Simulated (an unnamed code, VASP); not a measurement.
LaScN2: VASP beside the unnamed code

```xyz
4
Lattice="3.5280 0.0000 0.0000 0.0000 3.5280 0.0000 0.0000 0.0000 4.9531" Properties=species:S:1:pos:R:3 pbc="T T T"
Sc    0.0000    0.0000    0.0000
N     0.0000    0.0000    2.4766
N     1.7640    1.7640    0.0000
La    1.7640    1.7640    2.4766
```

Alike in both runs: task single point; functional PBE; k mesh 8 × 8 × 6; occupations fermi-dirac, width 0.02 eV; no spin polarisation.

```csv
,VASP,unnamed code
version,VASP 6.6.1,unnamed code
potentials or method,"VASP PAW PBE potentials, release 64 (Sc_sv, N, La)","plane waves, PAW"
plane-wave cutoff (eV),520,420
valence electrons in the cell,32,32
```

The unnamed code gave:

| Quantity | Value |
| --- | --- |
| pressure (GPa) | 0.7 |

Problem. Which values does VASP return?

Solution. Pressure (GPa): 0.6.

Neither program's run includes spin-orbit coupling.

How long it took:

- unnamed code: 2.7 s of wall time on 2 threads of an Arm Neoverse V2, started by `dft run input.yaml --threads 2 --pin off --max-ram 2764MiB --backend cpu --events-out ev --progress --plain --runs-dir out`.

Each time is that of a single run on a host shared with other jobs, which can slow it. A time includes anything else that the run computed. The unnamed code was a development build. These times show the scale of the cost.
